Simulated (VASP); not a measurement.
# Ga3P (P4/mmm) in VASP: single point with PBE

Aim: the single point of Ga3P with PBE.

Everything below comes from runs of VASP 6.6.1. Logs are shortened: lines on timing, memory, paths and dates and some standing lists are left out, and cuts for length are marked.

### 1 The cell of the first run

The structure is tetragonal, space group P4/mmm (No. 123). Conventional cell: a = 3.818 Å, b = 3.818 Å, c = 5.167 Å, α = 90.00°, β = 90.00°, γ = 90.00°. Within 3.3 Å of Ga (site symmetry 4mm) lie 6 Ga at 2.49 to 3.01 Å and 4 P at 2.97 Å. Ga (site symmetry 4/mmm) has 2 P at 2.58 Å and 8 Ga at 3.01 Å within 3.4 Å. P (site symmetry 4/mmm) has 10 Ga at 2.58 to 2.97 Å within 3.4 Å.

The cell was generated, and may not be a known phase.

### 2 Single point, PBE

INCAR

```
SYSTEM = Ga3P
PREC = Accurate
ENCUT = 500
EDIFF = 1E-6
ISMEAR = 0
SIGMA = 0.2
LREAL = .FALSE.
LASPH = .TRUE.
NELM = 120
ALGO = Normal
ISIF = 2
LWAVE = .FALSE.
LCHARG = .FALSE.
GGA = PE
NBANDS = 30
GGA_COMPAT = .FALSE.
```

KPOINTS

```
Automatic mesh
0
G
  5 5 4
  0 0 0
```

POSCAR

```
Ga3P
1.0
    3.8181136158      0.0000000000      0.0000000000
    0.0000000000      3.8181136158      0.0000000000
    0.0000000000      0.0000000000      5.1671418527
Ga P
3 1
Direct
    0.0000000000      0.0000000000      0.2587282784
    0.0000000000      0.0000000000      0.7412717216
    0.5000000000      0.5000000000      0.0000000000
    0.5000000000      0.5000000000      0.5000000000
```

Potentials or basis: VASP PAW PBE potentials, release 64 (Ga_d, P).

Run with:

```console
$ cat potpaw_PBE.64/Ga_d/POTCAR potpaw_PBE.64/P/POTCAR > POTCAR
$ mpirun -np 1 vasp_std > vasp.out
```

OUTCAR:

```text
SYSTEM = Ga3P
   PREC = Accurate
   ENCUT = 500
   EDIFF = 1E-6
   ISMEAR = 0
   LREAL = .FALSE.
   LASPH = .TRUE.
   NELM = 120
   ISIF = 2
   GGA = PE

 ion  position               nearest neighbor table
   1  0.000  0.000  0.259-   2 2.49   2 2.67
   2  0.000  0.000  0.741-   1 2.49   1 2.67
   3  0.500  0.500  0.000-   4 2.58   4 2.58
   4  0.500  0.500  0.500-   3 2.58   3 2.58

  LATTYP: Found a simple tetragonal cell.
 ALAT       =     3.8181136158
 C/A-ratio  =     1.3533232304

  Lattice vectors:

 A1 = (   3.8181136158,   0.0000000000,   0.0000000000)
 A2 = (   0.0000000000,   3.8181136158,   0.0000000000)
 A3 = (   0.0000000000,   0.0000000000,   5.1671418527)

Analysis of symmetry for initial positions (statically):
=====================================================================
 Subroutine PRICEL returns:
 Original cell was already a primitive cell.

 Routine SETGRP: Setting up the symmetry group for a
 simple tetragonal supercell.

 Subroutine GETGRP returns: Found 16 space group operations
 (whereof 16 operations were pure point group operations)
 out of a pool of 16 trial point group operations.

The static configuration has the point symmetry D_4h.

Analysis of symmetry for dynamics (positions and initial velocities):
=====================================================================
 Subroutine PRICEL returns:
 Original cell was already a primitive cell.

 Routine SETGRP: Setting up the symmetry group for a
 simple tetragonal supercell.

 Subroutine GETGRP returns: Found 16 space group operations
 (whereof 16 operations were pure point group operations)
 out of a pool of 16 trial point group operations.

The dynamic configuration has the point symmetry D_4h.

 Subroutine INISYM returns: Found 16 space group operations
 (whereof 16 operations are pure point group operations),
 and found     1 'primitive' translations

----------------------------------------------------------------------------------------

                                     Primitive cell

  volume of cell :      75.3266

  direct lattice vectors                    reciprocal lattice vectors
     3.818113616  0.000000000  0.000000000     0.261909440  0.000000000  0.000000000
     0.000000000  3.818113616  0.000000000     0.000000000  0.261909440  0.000000000
     0.000000000  0.000000000  5.167141853     0.000000000  0.000000000  0.193530588

  length of vectors
     3.818113616  3.818113616  5.167141853     0.261909440  0.261909440  0.193530588

  position of ions in fractional coordinates (direct lattice)
     0.000000000  0.000000000  0.258728278
     0.000000000  0.000000000  0.741271722
     0.500000000  0.500000000  0.000000000
     0.500000000  0.500000000  0.500000000

  ion indices of the primitive-cell ions
   primitive index   ion index
                 1           1
                 2           2
                 3           3
                 4           4

----------------------------------------------------------------------------------------

 KPOINTS: Automatic mesh

Automatic generation of k-mesh.
 Grid dimensions read from file:
 generate k-points for:    5    5    4

 Generating k-lattice:

  Cartesian coordinates                     Fractional coordinates (reciprocal lattice)
     0.052381888  0.000000000  0.000000000     0.200000000  0.000000000  0.000000000
     0.000000000  0.052381888  0.000000000     0.000000000  0.200000000  0.000000000
     0.000000000  0.000000000  0.048382647     0.000000000  0.000000000  0.250000000

  Length of vectors
     0.052381888  0.052381888  0.048382647

  Shift w.r.t. Gamma in fractional coordinates (k-lattice)
     0.000000000  0.000000000  0.000000000

 Subroutine IBZKPT returns following result:
 ===========================================

 Found     18 irreducible k-points:

 Following reciprocal coordinates:
            Coordinates               Weight
  0.000000  0.000000  0.000000      1.000000
  0.200000  0.000000  0.000000      4.000000
  0.400000  0.000000  0.000000      4.000000
  0.200000  0.200000  0.000000      4.000000
  0.400000  0.200000  0.000000      8.000000
  0.400000  0.400000  0.000000      4.000000
[... 10 lines left out ...]
  0.400000  0.200000  0.500000      8.000000
  0.400000  0.400000  0.500000      4.000000
   k-points           NKPTS =     18   k-points in BZ     NKDIM =     18   number of bands    NBANDS=     30
   number of dos      NEDOS =    301   number of ions     NIONS =      4
   total plane-waves  NPLWV =  31360
   dimension x,y,z NGX =    28 NGY =   28 NGZ =   40
   dimension x,y,z NGXF=    56 NGYF=   56 NGZF=   80
   ions per type =               3   1
   NGX,Y,Z   is equivalent  to a cutoff of  12.19, 12.19, 12.87 a.u.
   NGXF,Y,Z  is equivalent  to a cutoff of  24.38, 24.38, 25.74 a.u.
 SYSTEM =  Ga3P
   PREC   = accura    normal or accurate (medium, high low for compatibility)
   ISTART =      0    job   : 0-new  1-cont  2-samecut
   ICHARG =      2    charge: 1-file 2-atom 10-const
   ISPIN  =      1    spin polarized calculation?
   LNONCOLLINEAR =      F non collinear calculations
   LSORBIT =      F    spin-orbit coupling
   LASPH  =      T    aspherical Exc in radial PAW
   ENCUT  =  500.0 eV  36.75 Ry    6.06 a.u.   6.96  6.96  9.42*2*pi/ulx,y,z
   NELM   =    120;   NELMIN=  2; NELMDL= -5     # of ELM steps
   EDIFF  = 0.1E-05   stopping-criterion for ELM
   LREAL  =      F    real-space projection
   EDIFFG = 0.1E-04   stopping-criterion for IOM
   NSW    =      0    number of steps for IOM
   IBRION =     -1    ionic relax: 0-MD 1-quasi-New 2-CG
   NFREE  =      0    steps in history (QN), initial steepest desc. (CG)
   ISIF   =      2    stress and relaxation
   ISYM   =      2    0-nonsym 1-usesym 2-fastsym
   POTIM  = 0.5000    time-step for ionic-motion
   TEBEG  =    0.0;   TEEND  =   0.0 temperature during run
   PSTRESS=    0.0 pullay stress
   NELECT =      44.0000    total number of electrons
   NUPDOWN=      -1.0000    fix difference up-down
   EMIN   =  10.00;   EMAX   =-10.00  energy-range for DOS
   EFERMI =   0.00;   METHOD = LEGACY
   ISMEAR =     0;   SIGMA  =   0.20  broadening in eV -4-tet -1-fermi 0-gaus
   EFERMI_NEDOS =   21; number of points for ismear=-14 and -15
   IALGO  =     38    algorithm
   IMIX   =      4    mixing-type and parameters
     AMIX     =   0.40;   BMIX     =  1.00
     AMIX_MAG =   1.60;   BMIX_MAG =  1.00
  volume/ion in A,a.u.               =      18.83       127.08
  Fermi-wavevector in a.u.,A,eV,Ry     =   1.368494  2.586079 25.480678  1.872777
  Thomas-Fermi vector in A             =   2.494453
   LORBIT       =      0    0 simple, 1 ext, 2 COOP (PROOUT), +10 PAW based schemes
   GGA     = PE    functional components
   LHFCALC =     F    Hartree Fock is set to
   AEXX    =    0.0000 exact exchange contribution
   IVDW    =     0    specifies the selected vdW correction
   LEPSILON=     F    determine dielectric tensor
   LRPA    =     F    only Hartree local field effects (RPA)
 non-spin polarized calculation
 Gauss-broadening in eV      SIGMA  =   0.20
  energy-cutoff  :      500.00
  volume of cell :       75.33
 maximum number of plane-waves:      1922
 NGX is ok and might be reduce to    28

 number of electron      44.0000042 magnetization

 Free energy of the ion-electron system (eV)
  ---------------------------------------------------
  ext. energy  EPLUGINS =         0.00000000
  ---------------------------------------------------
  free energy    TOTEN  =       -13.48219158 eV

  energy without entropy =      -13.46433910  energy(sigma->0) =      -13.47326534

 E-fermi :   5.5995     XC(G=0): -10.7853

 val. band max:        5.4080772206   @ k =   0.4000   0.4000   0.2500
 cond. band min:       5.6782287674   @ k =   0.2000   0.0000   0.0000
 fundamental gap:      0.2701515468
 Fermi energy:         5.5995335360

 k-point     1 :       0.0000    0.0000    0.0000
  band No.  band energies     occupation
      1      -9.5306      2.00000
      2      -9.2944      2.00000
      3      -9.2944      2.00000
      4      -9.2943      2.00000
      5      -9.2843      2.00000
      6      -9.2141      2.00000
[... 22 lines left out ...]
     29      13.3956      0.00000
     30      13.3956      0.00000

 k-point     2 :       0.2000    0.0000    0.0000
  band No.  band energies     occupation
      1      -9.5267      2.00000
      2      -9.3370      2.00000
      3      -9.3348      2.00000
      4      -9.2567      2.00000
      5      -9.2430      2.00000
      6      -9.2058      2.00000
[... 22 lines left out ...]
     29      11.2357      0.00000
     30      11.5941      0.00000

 k-point     3 :       0.4000    0.0000    0.0000
  band No.  band energies     occupation
      1      -9.5200      2.00000
      2      -9.3778      2.00000
      3      -9.3584      2.00000
      4      -9.2476      2.00000
      5      -9.2029      2.00000
      6      -9.1983      2.00000
[... 22 lines left out ...]
     29      11.7354      0.00000
     30      14.4742      0.00000

 k-point     4 :       0.2000    0.2000    0.0000
  band No.  band energies     occupation
      1      -9.5237      2.00000
      2      -9.3721      2.00000
      3      -9.3075      2.00000
      4      -9.2408      2.00000
      5      -9.2325      2.00000
      6      -9.2224      2.00000
[... 418 lines left out ...]
     29      12.1483      0.00000
     30      12.4520      0.00000

 k-point    17 :       0.4000    0.2000    0.5000
  band No.  band energies     occupation
      1      -9.2936      2.00000
      2      -9.2659      2.00000
      3      -9.2648      2.00000
      4      -9.2175      2.00000
      5      -9.2079      2.00000
      6      -9.2011      2.00000
[... 22 lines left out ...]
     29      11.9591      0.00000
     30      12.6165      0.00000

 k-point    18 :       0.4000    0.4000    0.5000
  band No.  band energies     occupation
      1      -9.2762      2.00000
      2      -9.2487      2.00000
      3      -9.2344      2.00000
      4      -9.2241      2.00000
      5      -9.2018      2.00000
      6      -9.1948      2.00000
[... 22 lines left out ...]
     29      12.2841      0.00000
     30      13.5807      0.00000

------------------------ aborting loop because EDIFF is reached ----------------------------------------

  FORCE on cell =-STRESS in cart. coord.  units (eV):
  Direction    XX          YY          ZZ          XY          YZ          ZX
  --------------------------------------------------------------------------------------
  -------------------------------------------------------------------------------------
  Total       -0.0269744     -0.0269744      0.0614105      0.0000000      0.0000000      0.0000000
  in kB       -0.5737390     -0.5737390      1.3061853      0.0000000      0.0000000      0.0000000
  external PRESSURE =       0.0529024 kB  Pullay stress =       0.0000000 kB

 VOLUME and BASIS-vectors are now :
 -----------------------------------------------------------------------------
  energy-cutoff  :      500.00
  volume of cell :       75.33
      direct lattice vectors                 reciprocal lattice vectors
     3.818113616  0.000000000  0.000000000     0.261909440  0.000000000  0.000000000
     0.000000000  3.818113616  0.000000000     0.000000000  0.261909440  0.000000000
     0.000000000  0.000000000  5.167141853     0.000000000  0.000000000  0.193530588

 POSITION                                       TOTAL-FORCE (eV/Angst)
 -----------------------------------------------------------------------------------
      0.00000      0.00000      1.33689         0.000000      0.000000      0.004644
      0.00000      0.00000      3.83026        -0.000000      0.000000     -0.004644
      1.90906      1.90906      0.00000         0.000000      0.000000     -0.000000
      1.90906      1.90906      2.58357         0.000000      0.000000     -0.000000
 -----------------------------------------------------------------------------------
    total drift:                               -0.000000      0.000000     -0.000000

  FREE ENERGIE OF THE ION-ELECTRON SYSTEM (eV)
  ---------------------------------------------------
  free  energy   TOTEN  =       -13.4821915847 eV

  energy  without entropy=      -13.4643390965  energy(sigma->0) =      -13.47326534
```

It took 57 s on 1 thread of Intel Xeon 8481C, shared host; peak memory 0.19 GiB.

Results:

```
Free energy            : -13.4822 eV
Pressure               : 0.0 GPa
Largest force          : 0.005 eV/Å
Band gap on the k mesh : zero (bands 22 and 23 overlap by 2.85 eV)
```

Forces on the atoms (eV/Å):
```
Ga   0.000  0.000  0.005
Ga   0.000  0.000 -0.005
Ga   0.000  0.000  0.000
P    0.000  0.000  0.000
```

Stress tensor (GPa, compression positive):
```
-0.06  0.00  0.00
 0.00 -0.06  0.00
 0.00  0.00  0.13
```

Levels at points of the mesh, in eV from the Fermi level:
```
           k point  band 19  band 20  band 21  band 22  band 23  band 24  band 25  band 26
(0.00, 0.00, 0.00)    -3.47    -2.11    -2.11     1.41     1.92     3.12     3.12     3.52
(0.00, 0.00, 0.50)    -1.47    -1.43    -1.43     0.66     0.66     0.97     1.33     4.41
```

The gap in the log of VASP goes by the Fermi energy; the results here count the filled bands.